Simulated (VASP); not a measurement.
# Lu (Fm-3m) in VASP: single point with PBE

Aim: the single point of Lu with PBE.

Everything below comes from runs of VASP 6.6.1. Logs are shortened: lines on timing, memory, paths and dates and some standing lists are left out, and cuts for length are marked.

### Step 1. The cell of the first run

It takes space group Fm-3m (No. 225, cubic). Conventional cell: a = 4.455 Å, b = 4.455 Å, c = 4.455 Å, α = 90.00°, β = 90.00°, γ = 90.00°. Within 4.1 Å of Lu (site symmetry m-3m) lie 12 Lu at 3.15 Å.

This isn't the form of Lu at room conditions, which is hcp.

### Step 2. Single point, PBE

INCAR reads:

```
SYSTEM = Lu
PREC     = Accurate       ! precision mode
ENCUT    = 520            ! plane-wave cutoff, eV
EDIFF    = 1E-6           ! SCF threshold, eV
ISMEAR   = -1             ! smearing method
SIGMA    = 0.1            ! smearing width, eV
LREAL    = .False.        ! projectors in reciprocal space
LASPH    = .True.         ! aspherical terms in the spheres
NELM     = 80             ! most SCF steps
ALGO     = Normal         ! electronic algorithm
ISIF     = 2              ! what is computed and relaxed
LWAVE    = .False.        ! write WAVECAR
LCHARG   = .False.        ! write CHGCAR
GGA      = PE             ! functional
ISYM     = 0            
NBANDS   = 18             ! bands
```

KPOINTS reads:

```
regular mesh
0
Gamma
  15 15 15
  0 0 0
```

POSCAR reads:

```
Lu
1.0
    0.0000000000      2.2275365686      2.2275365686
    2.2275365686      0.0000000000      2.2275365686
    2.2275365686      2.2275365686      0.0000000000
Lu
1
Direct
    0.0000000000      0.0000000000      0.0000000000
```

Potentials or basis: VASP PAW PBE potentials, release 64 (Lu).

Run with:

```bash
$ cat potpaw_PBE.64/Lu/POTCAR > POTCAR
$ mpirun -np 1 vasp_std > vasp.out
```

OUTCAR:

```text
SYSTEM = Lu
   PREC = Accurate
   ENCUT = 520
   EDIFF = 1E-6
   ISMEAR = -1
   LREAL = .False.
   LASPH = .True.
   NELM = 80
   ISIF = 2
   GGA = PE
   ISYM = 0

 ion  position               nearest neighbor table
   1  0.000  0.000  0.000-

IMPORTANT INFORMATION: All symmetrisations will be switched off!
NOSYMM: (Re-)initialisation of all symmetry stuff for point group C_1.

----------------------------------------------------------------------------------------

                                     Primitive cell

  volume of cell :      22.1057

  direct lattice vectors                    reciprocal lattice vectors
     0.000000000  2.227536569  2.227536569    -0.224463206  0.224463206  0.224463206
     2.227536569  0.000000000  2.227536569     0.224463206 -0.224463206  0.224463206
     2.227536569  2.227536569  0.000000000     0.224463206  0.224463206 -0.224463206

  length of vectors
     3.150212426  3.150212426  3.150212426     0.388781677  0.388781677  0.388781677

  position of ions in fractional coordinates (direct lattice)
     0.000000000  0.000000000  0.000000000

  ion indices of the primitive-cell ions
   primitive index   ion index
                 1           1

----------------------------------------------------------------------------------------

 KPOINTS: regular mesh

Automatic generation of k-mesh.
 Grid dimensions read from file:
 generate k-points for:   15   15   15

 Generating k-lattice:

  Cartesian coordinates                     Fractional coordinates (reciprocal lattice)
    -0.014964214  0.014964214  0.014964214     0.066666667  0.000000000  0.000000000
     0.014964214 -0.014964214  0.014964214     0.000000000  0.066666667  0.000000000
     0.014964214  0.014964214 -0.014964214     0.000000000  0.000000000  0.066666667

  Length of vectors
     0.025918778  0.025918778  0.025918778

  Shift w.r.t. Gamma in fractional coordinates (k-lattice)
     0.000000000  0.000000000  0.000000000

 Subroutine IBZKPT returns following result:
 ===========================================

 Found   1688 irreducible k-points:

 Following reciprocal coordinates:
            Coordinates               Weight
  0.000000  0.000000  0.000000      1.000000
  0.066667  0.000000  0.000000      2.000000
  0.000000  0.066667  0.000000      2.000000
  0.000000  0.000000  0.066667      2.000000
  0.066667  0.066667  0.066667      2.000000
  0.133333  0.000000  0.000000      2.000000
[... 16 lines left out ...]
  0.000000  0.400000  0.000000      2.000000
  0.000000  0.000000  0.400000      2.000000
 [... further k-points ...]
   k-points           NKPTS =   1688   k-points in BZ     NKDIM =   1688   number of bands    NBANDS=     18
   number of dos      NEDOS =    301   number of ions     NIONS =      1
   total plane-waves  NPLWV =  13824
   dimension x,y,z NGX =    24 NGY =   24 NGZ =   24
   dimension x,y,z NGXF=    48 NGYF=   48 NGZF=   48
   ions per type =               1
   NGX,Y,Z   is equivalent  to a cutoff of  12.67, 12.67, 12.67 a.u.
   NGXF,Y,Z  is equivalent  to a cutoff of  25.33, 25.33, 25.33 a.u.
 SYSTEM =  Lu
   PREC   = accura    normal or accurate (medium, high low for compatibility)
   ISTART =      0    job   : 0-new  1-cont  2-samecut
   ICHARG =      2    charge: 1-file 2-atom 10-const
   ISPIN  =      1    spin polarized calculation?
   LNONCOLLINEAR =      F non collinear calculations
   LSORBIT =      F    spin-orbit coupling
   LASPH  =      T    aspherical Exc in radial PAW
   ENCUT  =  520.0 eV  38.22 Ry    6.18 a.u.   5.86  5.86  5.86*2*pi/ulx,y,z
   NELM   =     80;   NELMIN=  2; NELMDL= -5     # of ELM steps
   EDIFF  = 0.1E-05   stopping-criterion for ELM
   LREAL  =      F    real-space projection
   EDIFFG = 0.1E-04   stopping-criterion for IOM
   NSW    =      0    number of steps for IOM
   IBRION =     -1    ionic relax: 0-MD 1-quasi-New 2-CG
   NFREE  =      0    steps in history (QN), initial steepest desc. (CG)
   ISIF   =      2    stress and relaxation
   ISYM   =      0    0-nonsym 1-usesym 2-fastsym
   POTIM  = 0.5000    time-step for ionic-motion
   TEBEG  =    0.0;   TEEND  =   0.0 temperature during run
   PSTRESS=    0.0 pullay stress
   NELECT =      25.0000    total number of electrons
   NUPDOWN=      -1.0000    fix difference up-down
   EMIN   =  10.00;   EMAX   =-10.00  energy-range for DOS
   EFERMI =   0.00;   METHOD = LEGACY
   ISMEAR =    -1;   SIGMA  =   0.10  broadening in eV -4-tet -1-fermi 0-gaus
   EFERMI_NEDOS =   21; number of points for ismear=-14 and -15
   IALGO  =     38    algorithm
   IMIX   =      4    mixing-type and parameters
     AMIX     =   0.40;   BMIX     =  1.00
     AMIX_MAG =   1.60;   BMIX_MAG =  1.00
  volume/ion in A,a.u.               =      22.11       149.18
  Fermi-wavevector in a.u.,A,eV,Ry     =   1.705637  3.223187 39.582045  2.909198
  Thomas-Fermi vector in A             =   2.784821
   LORBIT       =      0    0 simple, 1 ext, 2 COOP (PROOUT), +10 PAW based schemes
   GGA     = PE    functional components
   LHFCALC =     F    Hartree Fock is set to
   AEXX    =    0.0000 exact exchange contribution
   IVDW    =     0    specifies the selected vdW correction
   LEPSILON=     F    determine dielectric tensor
   LRPA    =     F    only Hartree local field effects (RPA)
 non-spin polarized calculation
  energy-cutoff  :      520.00
  volume of cell :       22.11
 maximum number of plane-waves:       609
   NGX = 11   NGY = 11   NGZ = 11

 number of electron      24.9999993 magnetization

 Free energy of the ion-electron system (eV)
  ---------------------------------------------------
  ext. energy  EPLUGINS =         0.00000000
  ---------------------------------------------------
  free energy    TOTEN  =        -4.16351688 eV

  energy without entropy =       -4.13234621  energy(sigma->0) =       -4.14793154

 E-fermi :   3.4352     XC(G=0): -12.0714

 val. band max:        3.3959296713   @ k =  -0.2667   0.2667   0.1333
 cond. band min:       3.4371617364   @ k =   0.2667   0.4667  -0.3333
 fundamental gap:      0.0412320651
 Fermi energy:         3.4352230711

 k-point     1 :       0.0000    0.0000    0.0000
  band No.  band energies     occupation
      1     -52.2993      2.00000
      2     -22.4418      2.00000
      3     -22.4418      2.00000
      4     -22.4418      2.00000
      5      -3.2842      2.00000
      6      -1.3088      2.00000
[... 10 lines left out ...]
     17       9.1868      0.00000
     18      15.0020      0.00000

 k-point     2 :       0.0667    0.0000    0.0000
  band No.  band energies     occupation
      1     -52.2949      2.00000
      2     -22.4992      2.00000
      3     -22.4486      2.00000
      4     -22.4486      2.00000
      5      -3.1128      2.00000
      6      -1.3047      2.00000
[... 10 lines left out ...]
     17       9.0774      0.00000
     18      15.3894      0.00000

 k-point     3 :       0.0000    0.0667    0.0000
  band No.  band energies     occupation
      1     -52.2949      2.00000
      2     -22.4992      2.00000
      3     -22.4486      2.00000
      4     -22.4486      2.00000
      5      -3.1128      2.00000
      6      -1.3047      2.00000
[... 10 lines left out ...]
     17       9.0774      0.00000
     18      15.3894      0.00000

 k-point     4 :       0.0000    0.0000    0.0667
  band No.  band energies     occupation
      1     -52.2949      2.00000
      2     -22.4992      2.00000
      3     -22.4486      2.00000
      4     -22.4486      2.00000
      5      -3.1128      2.00000
      6      -1.3047      2.00000
[... 10 lines left out ...]
     17       9.0774      0.00000
     18      15.3894      0.00000

 k-point     5 :       0.0667    0.0667    0.0667
  band No.  band energies     occupation
      1     -52.2949      2.00000
      2     -22.4992      2.00000
      3     -22.4486      2.00000
      4     -22.4486      2.00000
      5      -3.1128      2.00000
      6      -1.3047      2.00000
[... 10 lines left out ...]
     17       9.0775      0.00000
     18      15.3894      0.00000

 k-point     6 :       0.1333    0.0000    0.0000
  band No.  band energies     occupation
      1     -52.2825      2.00000
      2     -22.6586      2.00000
      3     -22.4677      2.00000
      4     -22.4677      2.00000
      5      -2.6243      2.00000
      6      -1.2927      2.00000
[... 10 lines left out ...]
     17       8.8622      0.00000
     18      16.2232      0.00000

 k-point     7 :       0.0000    0.1333    0.0000
  band No.  band energies     occupation
      1     -52.2825      2.00000
      2     -22.6586      2.00000
      3     -22.4677      2.00000
      4     -22.4677      2.00000
      5      -2.6243      2.00000
      6      -1.2927      2.00000
[... 10 lines left out ...]
     17       8.8622      0.00000
     18      16.2232      0.00000

 k-point     8 :       0.0000    0.0000    0.1333
  band No.  band energies     occupation
      1     -52.2825      2.00000
      2     -22.6586      2.00000
      3     -22.4677      2.00000
      4     -22.4677      2.00000
      5      -2.6243      2.00000
      6      -1.2927      2.00000
[... 10 lines left out ...]
     17       8.8622      0.00000
     18      16.2232      0.00000
[... 229 lines left out ...]
     17      10.0497      0.00000
     18      14.2828      0.00000

 k-point    20 :       0.0000    0.0000    0.3333
  band No.  band energies     occupation
      1     -52.2227      2.00000
      2     -23.3669      2.00000
      3     -22.5579      2.00000
      4     -22.5579      2.00000
      5      -1.2711      2.00000
      6      -1.1788      2.00000
[... 10 lines left out ...]
     17      10.0497      0.00000
     18      14.2828      0.00000

 k-point    21 :       0.3333    0.3333    0.3333
  band No.  band energies     occupation
      1     -52.2227      2.00000
      2     -23.3669      2.00000
      3     -22.5579      2.00000
      4     -22.5579      2.00000
      5      -1.2711      2.00000
      6      -1.1788      2.00000
[... 10 lines left out ...]
     17      10.0497      0.00000
     18      14.2828      0.00000

 k-point    22 :       0.4000    0.0000    0.0000
  band No.  band energies     occupation
      1     -52.2068      2.00000
      2     -23.5413      2.00000
      3     -22.5814      2.00000
      4     -22.5814      2.00000
      5      -1.2769      2.00000
      6      -1.1945      2.00000
[... 10 lines left out ...]
     17      10.9339      0.00000
     18      14.0455      0.00000

 k-point    23 :       0.0000    0.4000    0.0000
  band No.  band energies     occupation
      1     -52.2068      2.00000
      2     -23.5413      2.00000
      3     -22.5814      2.00000
      4     -22.5814      2.00000
      5      -1.2769      2.00000
      6      -1.1945      2.00000
[... 10 lines left out ...]
     17      10.9339      0.00000
     18      14.0455      0.00000

 k-point    24 :       0.0000    0.0000    0.4000
  band No.  band energies     occupation
      1     -52.2068      2.00000
      2     -23.5413      2.00000
      3     -22.5814      2.00000
      4     -22.5814      2.00000
      5      -1.2769      2.00000
      6      -1.1945      2.00000
[... 10 lines left out ...]
     17      10.9339      0.00000
     18      14.0455      0.00000

 [... further k-points ...]

------------------------ aborting loop because EDIFF is reached ----------------------------------------

  FORCE on cell =-STRESS in cart. coord.  units (eV):
  Direction    XX          YY          ZZ          XY          YZ          ZX
  --------------------------------------------------------------------------------------
  -------------------------------------------------------------------------------------
  Total        2.6191728      2.6191689      2.6191655      0.0000150      0.0000099      0.0000149
  in kB      189.8323469    189.8320641    189.8318126      0.0010896      0.0007191      0.0010781
  external PRESSURE =     189.8320746 kB  Pullay stress =       0.0000000 kB

 VOLUME and BASIS-vectors are now :
 -----------------------------------------------------------------------------
  energy-cutoff  :      520.00
  volume of cell :       22.11
      direct lattice vectors                 reciprocal lattice vectors
     0.000000000  2.227536569  2.227536569    -0.224463206  0.224463206  0.224463206
     2.227536569  0.000000000  2.227536569     0.224463206 -0.224463206  0.224463206
     2.227536569  2.227536569  0.000000000     0.224463206  0.224463206 -0.224463206

 POSITION                                       TOTAL-FORCE (eV/Angst)
 -----------------------------------------------------------------------------------
      0.00000      0.00000      0.00000        -0.000000      0.000000     -0.000002
 -----------------------------------------------------------------------------------
    total drift:                               -0.000000      0.000000     -0.000002

  FREE ENERGIE OF THE ION-ELECTRON SYSTEM (eV)
  ---------------------------------------------------
  free  energy   TOTEN  =        -4.1635168755 eV

  energy  without entropy=       -4.1323462088  energy(sigma->0) =       -4.14793154
```

Wall time 5.2 min (1 thread of Intel Xeon 8259CL, shared host); peak memory 0.73 GiB.

Results:

```yaml
Free_energy: -4.1635 eV
Pressure: 19.0 GPa
Band_gap_on_the_k_mesh: zero (an odd number of electrons rules out a gap without spin polarisation)
```

Caveat: the cell stands under pressure; spin-orbit coupling is left out, which moves the levels of the heavy elements.

The gap in the log of VASP goes by the Fermi energy; the results here count the filled bands.